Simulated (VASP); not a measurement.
# BiAs (Fm-3m) in VASP: single point with PBEsol

Aim: the single point of BiAs with PBEsol.

Everything below comes from runs of VASP 6.6.1. Logs are shortened: lines on timing, memory, paths and dates and some standing lists are left out, and cuts for length are marked.

**1. The cell of the first run**

It takes space group Fm-3m (No. 225, cubic). Conventional cell: a = 5.942 Å, b = 5.942 Å, c = 5.942 Å, α = 90.00°, β = 90.00°, γ = 90.00°. Bi (site symmetry m-3m) has 6 As at 2.97 Å within 3.9 Å. Within 3.9 Å of As (site symmetry m-3m) lie 6 Bi at 2.97 Å.

**2. Single point, PBEsol**

File INCAR:

```
SYSTEM = BiAs
PREC = Accurate
ENCUT = 500
EDIFF = 1E-6
ISMEAR = -1
SIGMA = 0.1
LREAL = .False.
LASPH = .True.
NELM = 120
ALGO = Normal
ISIF = 2
LWAVE = .False.
LCHARG = .False.
GGA = PS
NBANDS = 17
GGA_COMPAT = .False.
```

File KPOINTS:

```
regular mesh
0
Gamma
  10 10 10
  0 0 0
```

File POSCAR:

```
BiAs
1.0
    0.0000000000      2.9712418766      2.9712418766
    2.9712418766      0.0000000000      2.9712418766
    2.9712418766      2.9712418766      0.0000000000
Bi As
1 1
Direct
    0.0000000000      0.0000000000      0.0000000000
    0.5000000000      0.5000000000      0.5000000000
```

Potentials or basis: VASP PAW PBE potentials, release 64 (Bi_d, As).

Started as:

```sh
cat potpaw_PBE.64/Bi_d/POTCAR potpaw_PBE.64/As/POTCAR > POTCAR
mpirun -np 1 vasp_std > vasp.out
```

OUTCAR:

```text
SYSTEM = BiAs
   PREC = Accurate
   ENCUT = 500
   EDIFF = 1E-6
   ISMEAR = -1
   LREAL = .False.
   LASPH = .True.
   NELM = 120
   ISIF = 2
   GGA = PS

 ion  position               nearest neighbor table
   1  0.000  0.000  0.000-   2 2.97   2 2.97   2 2.97   2 2.97   2 2.97   2 2.97
   2  0.500  0.500  0.500-   1 2.97   1 2.97   1 2.97   1 2.97   1 2.97   1 2.97

  LATTYP: Found a face centered cubic cell.
 ALAT       =     5.9424837532

  Lattice vectors:

 A1 = (   0.0000000000,   2.9712418766,   2.9712418766)
 A2 = (   2.9712418766,   0.0000000000,   2.9712418766)
 A3 = (   2.9712418766,   2.9712418766,   0.0000000000)

Analysis of symmetry for initial positions (statically):
=====================================================================
 Subroutine PRICEL returns:
 Original cell was already a primitive cell.

 Routine SETGRP: Setting up the symmetry group for a
 face centered cubic supercell.

 Subroutine GETGRP returns: Found 48 space group operations
 (whereof 48 operations were pure point group operations)
 out of a pool of 48 trial point group operations.

The static configuration has the point symmetry O_h .

Analysis of symmetry for dynamics (positions and initial velocities):
=====================================================================
 Subroutine PRICEL returns:
 Original cell was already a primitive cell.

 Routine SETGRP: Setting up the symmetry group for a
 face centered cubic supercell.

 Subroutine GETGRP returns: Found 48 space group operations
 (whereof 48 operations were pure point group operations)
 out of a pool of 48 trial point group operations.

The dynamic configuration has the point symmetry O_h .

 Subroutine INISYM returns: Found 48 space group operations
 (whereof 48 operations are pure point group operations),
 and found     1 'primitive' translations

----------------------------------------------------------------------------------------

                                     Primitive cell

  volume of cell :      52.4619

  direct lattice vectors                    reciprocal lattice vectors
     0.000000000  2.971241877  2.971241877    -0.168279804  0.168279804  0.168279804
     2.971241877  0.000000000  2.971241877     0.168279804 -0.168279804  0.168279804
     2.971241877  2.971241877  0.000000000     0.168279804  0.168279804 -0.168279804

  length of vectors
     4.201970559  4.201970559  4.201970559     0.291469170  0.291469170  0.291469170

  position of ions in fractional coordinates (direct lattice)
     0.000000000  0.000000000  0.000000000
     0.500000000  0.500000000  0.500000000

  ion indices of the primitive-cell ions
   primitive index   ion index
                 1           1
                 2           2

----------------------------------------------------------------------------------------

 KPOINTS: regular mesh

Automatic generation of k-mesh.
 Grid dimensions read from file:
 generate k-points for:   10   10   10

 Generating k-lattice:

  Cartesian coordinates                     Fractional coordinates (reciprocal lattice)
    -0.016827980  0.016827980  0.016827980     0.100000000  0.000000000  0.000000000
     0.016827980 -0.016827980  0.016827980     0.000000000  0.100000000  0.000000000
     0.016827980  0.016827980 -0.016827980     0.000000000  0.000000000  0.100000000

  Length of vectors
     0.029146917  0.029146917  0.029146917

  Shift w.r.t. Gamma in fractional coordinates (k-lattice)
     0.000000000  0.000000000  0.000000000

 Subroutine IBZKPT returns following result:
 ===========================================

 Found     47 irreducible k-points:

 Following reciprocal coordinates:
            Coordinates               Weight
  0.000000  0.000000  0.000000      1.000000
  0.100000  0.000000  0.000000      8.000000
  0.200000  0.000000  0.000000      8.000000
  0.300000  0.000000  0.000000      8.000000
  0.400000  0.000000  0.000000      8.000000
  0.500000  0.000000  0.000000      4.000000
[... 16 lines left out ...]
  0.300000  0.300000  0.000000      6.000000
  0.400000  0.300000  0.000000     24.000000
 [... further k-points ...]
   k-points           NKPTS =     47   k-points in BZ     NKDIM =     47   number of bands    NBANDS=     17
   number of dos      NEDOS =    301   number of ions     NIONS =      2
   total plane-waves  NPLWV =  32768
   dimension x,y,z NGX =    32 NGY =   32 NGZ =   32
   dimension x,y,z NGXF=    64 NGYF=   64 NGZF=   64
   ions per type =               1   1
   NGX,Y,Z   is equivalent  to a cutoff of  12.66, 12.66, 12.66 a.u.
   NGXF,Y,Z  is equivalent  to a cutoff of  25.32, 25.32, 25.32 a.u.
 SYSTEM =  BiAs
   PREC   = accura    normal or accurate (medium, high low for compatibility)
   ISTART =      0    job   : 0-new  1-cont  2-samecut
   ICHARG =      2    charge: 1-file 2-atom 10-const
   ISPIN  =      1    spin polarized calculation?
   LNONCOLLINEAR =      F non collinear calculations
   LSORBIT =      F    spin-orbit coupling
   LASPH  =      T    aspherical Exc in radial PAW
   ENCUT  =  500.0 eV  36.75 Ry    6.06 a.u.   7.66  7.66  7.66*2*pi/ulx,y,z
   NELM   =    120;   NELMIN=  2; NELMDL= -5     # of ELM steps
   EDIFF  = 0.1E-05   stopping-criterion for ELM
   LREAL  =      F    real-space projection
   EDIFFG = 0.1E-04   stopping-criterion for IOM
   NSW    =      0    number of steps for IOM
   IBRION =     -1    ionic relax: 0-MD 1-quasi-New 2-CG
   NFREE  =      0    steps in history (QN), initial steepest desc. (CG)
   ISIF   =      2    stress and relaxation
   ISYM   =      2    0-nonsym 1-usesym 2-fastsym
   POTIM  = 0.5000    time-step for ionic-motion
   TEBEG  =    0.0;   TEEND  =   0.0 temperature during run
   PSTRESS=    0.0 pullay stress
   NELECT =      20.0000    total number of electrons
   NUPDOWN=      -1.0000    fix difference up-down
   EMIN   =  10.00;   EMAX   =-10.00  energy-range for DOS
   EFERMI =   0.00;   METHOD = LEGACY
   ISMEAR =    -1;   SIGMA  =   0.10  broadening in eV -4-tet -1-fermi 0-gaus
   EFERMI_NEDOS =   21; number of points for ismear=-14 and -15
   IALGO  =     38    algorithm
   IMIX   =      4    mixing-type and parameters
     AMIX     =   0.40;   BMIX     =  1.00
     AMIX_MAG =   1.60;   BMIX_MAG =  1.00
  volume/ion in A,a.u.               =      26.23       177.02
  Fermi-wavevector in a.u.,A,eV,Ry     =   1.187053  2.243205 19.171903  1.409095
  Thomas-Fermi vector in A             =   2.323213
   LORBIT       =      0    0 simple, 1 ext, 2 COOP (PROOUT), +10 PAW based schemes
   GGA     = PS    functional components
   LHFCALC =     F    Hartree Fock is set to
   AEXX    =    0.0000 exact exchange contribution
   IVDW    =     0    specifies the selected vdW correction
   LEPSILON=     F    determine dielectric tensor
   LRPA    =     F    only Hartree local field effects (RPA)
 non-spin polarized calculation
  energy-cutoff  :      500.00
  volume of cell :       52.46
 maximum number of plane-waves:      1363
   NGX = 15   NGY = 15   NGZ = 15

 number of electron      20.0000008 magnetization

 Free energy of the ion-electron system (eV)
  ---------------------------------------------------
  ext. energy  EPLUGINS =         0.00000000
  ---------------------------------------------------
  free energy    TOTEN  =        -9.40918038 eV

  energy without entropy =       -9.39075886  energy(sigma->0) =       -9.39996962

 E-fermi :   6.5552     XC(G=0): -10.2754

 val. band max:        6.4626654699   @ k =  -0.3000   0.1000   0.0000
 cond. band min:       6.5560638081   @ k =   0.5000   0.0000   0.0000
 fundamental gap:      0.0933983381
 Fermi energy:         6.5552023694

 k-point     1 :       0.0000    0.0000    0.0000
  band No.  band energies     occupation
      1     -16.4286      2.00000
      2     -16.4286      2.00000
      3     -16.4261      2.00000
      4     -16.4261      2.00000
      5     -16.4261      2.00000
      6      -7.4377      2.00000
[... 9 lines left out ...]
     16      12.2660      0.00000
     17      13.8678      0.00000

 k-point     2 :       0.1000    0.0000    0.0000
  band No.  band energies     occupation
      1     -16.4294      2.00000
      2     -16.4294      2.00000
      3     -16.4257      2.00000
      4     -16.4243      2.00000
      5     -16.4243      2.00000
      6      -7.3216      2.00000
[... 9 lines left out ...]
     16      12.4946      0.00000
     17      14.8298      0.00000

 k-point     3 :       0.2000    0.0000    0.0000
  band No.  band energies     occupation
      1     -16.4324      2.00000
      2     -16.4324      2.00000
      3     -16.4246      2.00000
      4     -16.4191      2.00000
      5     -16.4191      2.00000
      6      -6.9754      2.00000
[... 9 lines left out ...]
     16      13.1285      0.00000
     17      16.6332      0.00000

 k-point     4 :       0.3000    0.0000    0.0000
  band No.  band energies     occupation
      1     -16.4362      2.00000
      2     -16.4362      2.00000
      3     -16.4233      2.00000
      4     -16.4126      2.00000
      5     -16.4126      2.00000
      6      -6.4061      2.00000
[... 9 lines left out ...]
     16      14.1167      0.00000
     17      18.2626      0.00000

 k-point     5 :       0.4000    0.0000    0.0000
  band No.  band energies     occupation
      1     -16.4393      2.00000
      2     -16.4393      2.00000
      3     -16.4224      2.00000
      4     -16.4073      2.00000
      5     -16.4073      2.00000
      6      -5.6316      2.00000
[... 9 lines left out ...]
     16      15.3826      0.00000
     17      17.6661      0.00000

 k-point     6 :       0.5000    0.0000    0.0000
  band No.  band energies     occupation
      1     -16.4405      2.00000
      2     -16.4405      2.00000
      3     -16.4220      2.00000
      4     -16.4053      2.00000
      5     -16.4053      2.00000
      6      -4.8466      2.00000
[... 9 lines left out ...]
     16      16.4006      0.00000
     17      16.4006      0.00000

 k-point     7 :       0.1000    0.1000    0.0000
  band No.  band energies     occupation
      1     -16.4313      2.00000
      2     -16.4273      2.00000
      3     -16.4271      2.00000
      4     -16.4234      2.00000
      5     -16.4234      2.00000
      6      -7.2834      2.00000
[... 9 lines left out ...]
     16      12.9017      0.00000
     17      14.8456      0.00000

 k-point     8 :       0.2000    0.1000    0.0000
  band No.  band energies     occupation
      1     -16.4346      2.00000
      2     -16.4282      2.00000
      3     -16.4270      2.00000
      4     -16.4200      2.00000
      5     -16.4185      2.00000
      6      -7.0155      2.00000
[... 9 lines left out ...]
     16      13.6222      0.00000
     17      15.6962      0.00000
[... 203 lines left out ...]
      1     -16.4471      2.00000
      2     -16.4312      2.00000
      3     -16.4222      2.00000
      4     -16.4089      2.00000
      5     -16.4033      2.00000
      6      -5.0626      2.00000
[... 9 lines left out ...]
     16      16.7209      0.00000
     17      17.4310      0.00000

 k-point    20 :      -0.4000    0.2000    0.0000
  band No.  band energies     occupation
      1     -16.4448      2.00000
      2     -16.4339      2.00000
      3     -16.4180      2.00000
      4     -16.4098      2.00000
      5     -16.4054      2.00000
      6      -4.7391      2.00000
[... 9 lines left out ...]
     16      15.3194      0.00000
     17      18.2130      0.00000

 k-point    21 :      -0.3000    0.2000    0.0000
  band No.  band energies     occupation
      1     -16.4407      2.00000
      2     -16.4352      2.00000
      3     -16.4186      2.00000
      4     -16.4104      2.00000
      5     -16.4097      2.00000
      6      -5.5457      2.00000
[... 9 lines left out ...]
     16      15.7163      0.00000
     17      17.1048      0.00000

 k-point    22 :      -0.2000    0.2000    0.0000
  band No.  band energies     occupation
      1     -16.4361      2.00000
      2     -16.4353      2.00000
      3     -16.4219      2.00000
      4     -16.4156      2.00000
      5     -16.4103      2.00000
      6      -6.2274      2.00000
[... 9 lines left out ...]
     16      15.7879      0.00000
     17      16.3613      0.00000

 k-point    23 :       0.3000    0.3000    0.0000
  band No.  band energies     occupation
      1     -16.4500      2.00000
      2     -16.4331      2.00000
      3     -16.4204      2.00000
      4     -16.4073      2.00000
      5     -16.4073      2.00000
      6      -6.1275      2.00000
[... 9 lines left out ...]
     16      16.0678      0.00000
     17      16.5036      0.00000

 k-point    24 :       0.4000    0.3000    0.0000
  band No.  band energies     occupation
      1     -16.4540      2.00000
      2     -16.4329      2.00000
      3     -16.4206      2.00000
      4     -16.4041      2.00000
      5     -16.4029      2.00000
      6      -5.6496      2.00000
[... 9 lines left out ...]
     16      16.9511      0.00000
     17      17.6000      0.00000

 [... further k-points ...]
[... 5 lines left out ...]
  --------------------------------------------------------------------------------------
  -------------------------------------------------------------------------------------
  Total       -0.0077358     -0.0077358     -0.0077358     -0.0000000     -0.0000000      0.0000000
  in kB       -0.2362505     -0.2362505     -0.2362505     -0.0000000     -0.0000000      0.0000000
  external PRESSURE =      -0.2362505 kB  Pullay stress =       0.0000000 kB

 VOLUME and BASIS-vectors are now :
 -----------------------------------------------------------------------------
  energy-cutoff  :      500.00
  volume of cell :       52.46
      direct lattice vectors                 reciprocal lattice vectors
     0.000000000  2.971241877  2.971241877    -0.168279804  0.168279804  0.168279804
     2.971241877  0.000000000  2.971241877     0.168279804 -0.168279804  0.168279804
     2.971241877  2.971241877  0.000000000     0.168279804  0.168279804 -0.168279804

 POSITION                                       TOTAL-FORCE (eV/Angst)
 -----------------------------------------------------------------------------------
      0.00000      0.00000      0.00000         0.000000     -0.000000     -0.000000
      2.97124      2.97124      2.97124         0.000000      0.000000      0.000000
 -----------------------------------------------------------------------------------
    total drift:                                0.000000     -0.000000     -0.000000

  FREE ENERGIE OF THE ION-ELECTRON SYSTEM (eV)
  ---------------------------------------------------
  free  energy   TOTEN  =        -9.4091803839 eV

  energy  without entropy=       -9.3907588568  energy(sigma->0) =       -9.39996962
```

Run time: 28 s. Hardware: 1 thread of Intel Xeon 8481C, shared host; peak memory 0.2 GiB.

Results:

```
Free energy            : -9.4092 eV
Pressure               : 0.0 GPa
Band gap on the k mesh : 0.09 eV (least direct gap 0.23 eV)
```

Levels at points of the mesh, in eV from the valence-band top:
| k point | band 7 | band 8 | band 9 | band 10 | band 11 | band 12 | band 13 | band 14 |
| --- | --- | --- | --- | --- | --- | --- | --- | --- |
| (0.00, 0.00, 0.00) | -6.24 | -1.56 | -1.56 | -1.56 | 3.88 | 3.88 | 3.88 | 5.80 |
| (0.50, 0.00, 0.00) | -10.89 | -0.63 | -0.63 | -0.14 | 0.09 | 0.11 | 0.11 | 8.97 |
| (0.50, 0.50, 0.00) | -8.83 | -5.82 | -3.58 | -3.58 | 2.72 | 5.79 | 5.79 | 7.39 |

Caveat: the PAW data sets were made with another functional, which shifts forces and pressure a little; spin-orbit coupling is left out, which moves the levels of the heavy elements. A k mesh can miss the band edges.
